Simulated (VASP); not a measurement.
# KIr (Fd-3m) in VASP: single point with PBE

Aim: the single point of KIr with PBE.

All numbers are computed with VASP 6.6.1; they aren't measurements. Logs are shortened: lines on timing, memory, paths and dates and some standing lists are left out, and cuts for length are marked.

## 1. The cell of the first run

It takes space group Fd-3m (No. 227, cubic). Conventional cell: a = 7.051 Å, b = 7.051 Å, c = 7.051 Å, α = 90.00°, β = 90.00°, γ = 90.00°. K (site symmetry -43m) has 4 K at 3.05 Å and 10 Ir at 3.05 to 3.53 Å within 4.0 Å. Ir (site symmetry -43m) has 10 K at 3.05 to 3.53 Å and 4 Ir at 3.05 Å within 4.0 Å.

The cell was generated, and may not be a known phase.

## 2. Single point, PBE, collinear spin

INCAR reads:

```
ALGO     = Normal         # electronic algorithm
EDIFF    = 1E-7           # SCF threshold, eV
ENCUT    = 520            # plane-wave cutoff, eV
GGA      = PE             # functional
ISIF     = 2              # what is computed and relaxed
ISMEAR   = 0              # smearing method
ISPIN    = 2              # spin polarisation
LASPH    = T              # aspherical terms in the spheres
LCHARG   = T              # write CHGCAR
LELF     = T              # ELF
LMAXMIX  = 4              # l up to which the mixer works
LORBIT   = 11             # projections on sites
LREAL    = F              # projectors in reciprocal space
LVHAR    = T            
LWAVE    = F              # write WAVECAR
MAGMOM   = 0 0 1.19 1.19  # initial moments
NBANDS   = 30             # bands
NELM     = 150            # most SCF steps
PREC     = Accurate       # precision mode
SIGMA    = 0.1            # smearing width, eV
```

KPOINTS reads:

```
k-points
0
Gamma
  12 12 12
```

POSCAR reads:

```
KIr
1.0
    0.0000000000      3.5255241981      3.5255241981
    3.5255241981      0.0000000000      3.5255241981
    3.5255241981      3.5255241981      0.0000000000
K Ir
2 2
Direct
    0.2500000000      0.2500000000      0.2500000000
    0.0000000000      0.0000000000      0.0000000000
    0.5000000000      0.5000000000      0.5000000000
    0.7500000000      0.7500000000      0.7500000000
```

Potentials or basis: VASP PAW PBE potentials, release 64 (K_sv, Ir).

The run is started by

```bash
> cat potpaw_PBE.64/K_sv/POTCAR potpaw_PBE.64/Ir/POTCAR > POTCAR
> mpirun -np 1 vasp_std > vasp.out
```

OUTCAR:

```text
EDIFF = 1E-7
   ENCUT = 520
   GGA = PE
   ISIF = 2
   ISMEAR = 0
   ISPIN = 2
   LASPH = T
   LORBIT = 11
   LREAL = F
   NELM = 150
   PREC = Accurate

 ion  position               nearest neighbor table
   1  0.250  0.250  0.250-   2 3.05   3 3.05   2 3.05   2 3.05   2 3.05   3 3.05   3 3.05   3 3.05
                             4 3.53   4 3.53   4 3.53   4 3.53   4 3.53   4 3.53
   2  0.000  0.000  0.000-   1 3.05   4 3.05   4 3.05   4 3.05   4 3.05   1 3.05   1 3.05   1 3.05
                             3 3.53   3 3.53   3 3.53   3 3.53   3 3.53   3 3.53
   3  0.500  0.500  0.500-   1 3.05   4 3.05   1 3.05   1 3.05   1 3.05   4 3.05   4 3.05   4 3.05
                             2 3.53   2 3.53   2 3.53   2 3.53   2 3.53   2 3.53
   4  0.750  0.750  0.750-   2 3.05   3 3.05   3 3.05   3 3.05   3 3.05   2 3.05   2 3.05   2 3.05
                             1 3.53   1 3.53   1 3.53   1 3.53   1 3.53   1 3.53

  LATTYP: Found a face centered cubic cell.
 ALAT       =     7.0510483962

  Lattice vectors:

 A1 = (   0.0000000000,   3.5255241981,   3.5255241981)
 A2 = (   3.5255241981,   0.0000000000,   3.5255241981)
 A3 = (   3.5255241981,   3.5255241981,   0.0000000000)

Analysis of symmetry for initial positions (statically):
=====================================================================
 Subroutine PRICEL returns:
 Original cell was already a primitive cell.

 Routine SETGRP: Setting up the symmetry group for a
 face centered cubic supercell.

 Subroutine GETGRP returns: Found 48 space group operations
 (whereof 24 operations were pure point group operations)
 out of a pool of 48 trial point group operations.

The static configuration has the point symmetry T_d .
 The point group associated with its full space group is O_h .

Analysis of symmetry for dynamics (positions and initial velocities):
=====================================================================
 Subroutine PRICEL returns:
 Original cell was already a primitive cell.

 Routine SETGRP: Setting up the symmetry group for a
 face centered cubic supercell.

 Subroutine GETGRP returns: Found 48 space group operations
 (whereof 24 operations were pure point group operations)
 out of a pool of 48 trial point group operations.

The dynamic configuration has the point symmetry T_d .
 The point group associated with its full space group is O_h .

Analysis of structural, dynamic, and magnetic symmetry:
=====================================================================
 Subroutine PRICEL returns:
 Original cell was already a primitive cell.

 Routine SETGRP: Setting up the symmetry group for a
 face centered cubic supercell.

 Subroutine GETGRP returns: Found 48 space group operations
 (whereof 24 operations were pure point group operations)
 out of a pool of 48 trial point group operations.

The overall configuration has the point symmetry T_d .
 The point group associated with its full space group is O_h .

 Subroutine INISYM returns: Found 48 space group operations
 (whereof 24 operations are pure point group operations),
 and found     1 'primitive' translations

----------------------------------------------------------------------------------------

                                     Primitive cell

  volume of cell :      87.6397

  direct lattice vectors                    reciprocal lattice vectors
     0.000000000  3.525524198  3.525524198    -0.141822881  0.141822881  0.141822881
     3.525524198  0.000000000  3.525524198     0.141822881 -0.141822881  0.141822881
     3.525524198  3.525524198  0.000000000     0.141822881  0.141822881 -0.141822881

  length of vectors
     4.985844135  4.985844135  4.985844135     0.245644436  0.245644436  0.245644436

  position of ions in fractional coordinates (direct lattice)
     0.250000000  0.250000000  0.250000000
     0.000000000  0.000000000  0.000000000
     0.500000000  0.500000000  0.500000000
     0.750000000  0.750000000  0.750000000

  ion indices of the primitive-cell ions
   primitive index   ion index
                 1           1
                 2           2
                 3           3
                 4           4

----------------------------------------------------------------------------------------

 KPOINTS: k-points

Automatic generation of k-mesh.
 Grid dimensions read from file:
 generate k-points for:   12   12   12

 Generating k-lattice:

  Cartesian coordinates                     Fractional coordinates (reciprocal lattice)
    -0.011818573  0.011818573  0.011818573     0.083333333  0.000000000  0.000000000
     0.011818573 -0.011818573  0.011818573     0.000000000  0.083333333  0.000000000
     0.011818573  0.011818573 -0.011818573     0.000000000  0.000000000  0.083333333

  Length of vectors
     0.020470370  0.020470370  0.020470370

  Shift w.r.t. Gamma in fractional coordinates (k-lattice)
     0.000000000  0.000000000  0.000000000

 Subroutine IBZKPT returns following result:
 ===========================================

 Found     72 irreducible k-points:

 Following reciprocal coordinates:
            Coordinates               Weight
  0.000000  0.000000  0.000000      1.000000
  0.083333  0.000000  0.000000      8.000000
  0.166667  0.000000  0.000000      8.000000
  0.250000  0.000000  0.000000      8.000000
  0.333333  0.000000  0.000000      8.000000
  0.416667  0.000000  0.000000      8.000000
[... 16 lines left out ...]
  0.500000  0.166667  0.000000     24.000000
 -0.416667  0.166667  0.000000     24.000000
 [... further k-points ...]
   k-points           NKPTS =     72   k-points in BZ     NKDIM =     72   number of bands    NBANDS=     30
   number of dos      NEDOS =    301   number of ions     NIONS =      4
   total plane-waves  NPLWV =  64000
   dimension x,y,z NGX =    40 NGY =   40 NGZ =   40
   dimension x,y,z NGXF=    80 NGYF=   80 NGZF=   80
   ions per type =               2   2
   NGX,Y,Z   is equivalent  to a cutoff of  13.34, 13.34, 13.34 a.u.
   NGXF,Y,Z  is equivalent  to a cutoff of  26.67, 26.67, 26.67 a.u.
 SYSTEM =  unknown system
   PREC   = accura    normal or accurate (medium, high low for compatibility)
   ISTART =      0    job   : 0-new  1-cont  2-samecut
   ICHARG =      2    charge: 1-file 2-atom 10-const
   ISPIN  =      2    spin polarized calculation?
   LNONCOLLINEAR =      F non collinear calculations
   LSORBIT =      F    spin-orbit coupling
   LASPH  =      T    aspherical Exc in radial PAW
   ENCUT  =  520.0 eV  38.22 Ry    6.18 a.u.   9.27  9.27  9.27*2*pi/ulx,y,z
   NELM   =    150;   NELMIN=  2; NELMDL= -5     # of ELM steps
   EDIFF  = 0.1E-06   stopping-criterion for ELM
   LREAL  =      F    real-space projection
   EDIFFG = 0.1E-05   stopping-criterion for IOM
   NSW    =      0    number of steps for IOM
   IBRION =     -1    ionic relax: 0-MD 1-quasi-New 2-CG
   NFREE  =      0    steps in history (QN), initial steepest desc. (CG)
   ISIF   =      2    stress and relaxation
   ISYM   =      2    0-nonsym 1-usesym 2-fastsym
   POTIM  = 0.5000    time-step for ionic-motion
   TEBEG  =    0.0;   TEEND  =   0.0 temperature during run
   PSTRESS=    0.0 pullay stress
   NELECT =      36.0000    total number of electrons
   NUPDOWN=      -1.0000    fix difference up-down
   EMIN   =  10.00;   EMAX   =-10.00  energy-range for DOS
   EFERMI =   0.00;   METHOD = LEGACY
   ISMEAR =     0;   SIGMA  =   0.10  broadening in eV -4-tet -1-fermi 0-gaus
   EFERMI_NEDOS =   21; number of points for ismear=-14 and -15
   IALGO  =     38    algorithm
   IMIX   =      4    mixing-type and parameters
     AMIX     =   0.40;   BMIX     =  1.00
     AMIX_MAG =   1.60;   BMIX_MAG =  1.00
  volume/ion in A,a.u.               =      21.91       147.86
  Fermi-wavevector in a.u.,A,eV,Ry     =   1.216957  2.299716 20.150021  1.480985
  Thomas-Fermi vector in A             =   2.352294
   LORBIT       =     11    0 simple, 1 ext, 2 COOP (PROOUT), +10 PAW based schemes
   GGA     = PE    functional components
   LHFCALC =     F    Hartree Fock is set to
   AEXX    =    0.0000 exact exchange contribution
   IVDW    =     0    specifies the selected vdW correction
   LEPSILON=     F    determine dielectric tensor
   LRPA    =     F    only Hartree local field effects (RPA)
 spin polarized calculation
 Gauss-broadening in eV      SIGMA  =   0.10
  energy-cutoff  :      520.00
  volume of cell :       87.64
 maximum number of plane-waves:      2397
 NGX is ok and might be reduce to    40

 number of electron      36.0000001 magnetization       2.7403188

 Free energy of the ion-electron system (eV)
  ---------------------------------------------------
  ext. energy  EPLUGINS =         0.00000000
  ---------------------------------------------------
  free energy    TOTEN  =       -15.00653662 eV

  energy without entropy =      -14.98808829  energy(sigma->0) =      -14.99731246

 E-fermi :   3.4249     XC(G=0): -10.4453

 val. band max:        3.4199245717   @ k =   0.5000   0.5000   0.0000
 cond. band min:       3.4271034265   @ k =   0.3333   0.1667   0.0000
 fundamental gap:      0.0071788548
 Fermi energy:         3.4249117748

 spin component 1

 k-point     1 :       0.0000    0.0000    0.0000
  band No.  band energies     occupation
      1     -26.8100      1.00000
      2     -26.4043      1.00000
      3     -10.5492      1.00000
      4     -10.5492      1.00000
      5     -10.5492      1.00000
      6      -9.9323      1.00000
[... 22 lines left out ...]
     29      12.8661      0.00000
     30      12.8662      0.00000

 k-point     2 :       0.0833    0.0000    0.0000
  band No.  band energies     occupation
      1     -26.8048      1.00000
      2     -26.4095      1.00000
      3     -10.5584      1.00000
      4     -10.5584      1.00000
      5     -10.5559      1.00000
      6      -9.9319      1.00000
[... 718 lines left out ...]
 k-point    24 :      -0.4167    0.1667    0.0000
  band No.  band energies     occupation
      1     -26.6915      1.00000
      2     -26.5233      1.00000
      3     -10.7953      1.00000
      4     -10.6858      1.00000
      5     -10.5215      1.00000
      6      -9.9836      1.00000
[... 22 lines left out ...]
     29      11.7204      0.00000
     30      12.2783      0.00000

 [... further k-points ...]

 spin component 2

 k-point     1 :       0.0000    0.0000    0.0000
  band No.  band energies     occupation
      1     -26.7963      1.00000
      2     -26.3898      1.00000
      3     -10.5347      1.00000
      4     -10.5347      1.00000
      5     -10.5347      1.00000
      6      -9.9134      1.00000
[... 22 lines left out ...]
     29      12.9921      0.00000
     30      12.9925      0.00000

 k-point     2 :       0.0833    0.0000    0.0000
  band No.  band energies     occupation
      1     -26.7911      1.00000
      2     -26.3951      1.00000
      3     -10.5439      1.00000
      4     -10.5439      1.00000
      5     -10.5413      1.00000
      6      -9.9129      1.00000
[... 718 lines left out ...]
 k-point    24 :      -0.4167    0.1667    0.0000
  band No.  band energies     occupation
      1     -26.6777      1.00000
      2     -26.5091      1.00000
      3     -10.7773      1.00000
      4     -10.6704      1.00000
      5     -10.5051      1.00000
      6      -9.9676      1.00000
[... 22 lines left out ...]
     29      11.8250      0.00000
     30      12.3724      0.00000

 [... further k-points ...]

------------------------ aborting loop because EDIFF is reached ----------------------------------------

  FORCE on cell =-STRESS in cart. coord.  units (eV):
  Direction    XX          YY          ZZ          XY          YZ          ZX
  --------------------------------------------------------------------------------------
  -------------------------------------------------------------------------------------
  Total        0.0999196      0.0999196      0.0999196      0.0000000     -0.0000000     -0.0000000
  in kB        1.8266702      1.8266702      1.8266702      0.0000000     -0.0000000     -0.0000000
  external PRESSURE =       1.8266702 kB  Pullay stress =       0.0000000 kB

 VOLUME and BASIS-vectors are now :
 -----------------------------------------------------------------------------
  energy-cutoff  :      520.00
  volume of cell :       87.64
      direct lattice vectors                 reciprocal lattice vectors
     0.000000000  3.525524198  3.525524198    -0.141822881  0.141822881  0.141822881
     3.525524198  0.000000000  3.525524198     0.141822881 -0.141822881  0.141822881
     3.525524198  3.525524198  0.000000000     0.141822881  0.141822881 -0.141822881

 POSITION                                       TOTAL-FORCE (eV/Angst)
 -----------------------------------------------------------------------------------
      1.76276      1.76276      1.76276        -0.000000     -0.000000     -0.000000
      0.00000      0.00000      0.00000         0.000000     -0.000000      0.000000
      3.52552      3.52552      3.52552        -0.000000      0.000000     -0.000000
      5.28829      5.28829      5.28829         0.000000     -0.000000      0.000000
 -----------------------------------------------------------------------------------
    total drift:                               -0.000000      0.000000      0.000000

  FREE ENERGIE OF THE ION-ELECTRON SYSTEM (eV)
  ---------------------------------------------------
  free  energy   TOTEN  =       -15.0065366230 eV

  energy  without entropy=      -14.9880882938  energy(sigma->0) =      -14.99731246

 total charge

# of ion       s       p       d       tot
------------------------------------------
    1        1.987   5.582   0.084   7.652
    2        1.987   5.582   0.084   7.652
    3        0.648   0.206   6.970   7.825
    4        0.648   0.206   6.970   7.825
--------------------------------------------------
tot          5.270  11.576  14.108  30.954

 magnetization (x)

# of ion       s       p       d       tot
------------------------------------------
    1       -0.000   0.008   0.006   0.013
    2       -0.000   0.008   0.006   0.013
    3        0.039   0.006   1.254   1.299
    4        0.039   0.006   1.254   1.299
--------------------------------------------------
tot          0.078   0.028   2.518   2.624
```

Wall time 8.5 min (1 thread of Intel Xeon Platinum 8259CL at 2.50GHz (Skylake/Cascade Lake), shared host); peak memory 0.47 GiB.

What came out:

```yaml
Free_energy: -15.0065 eV
Pressure: 0.2 GPa
Net_moment: 2.74 μB per cell
Site_moments: K +0.01; Ir +1.30 μB
Valence_electrons_inside_the_program's_atomic_spheres: K 7.65; Ir 7.83
```

Caveat: spin-orbit coupling is left out, which moves the levels of the heavy elements.
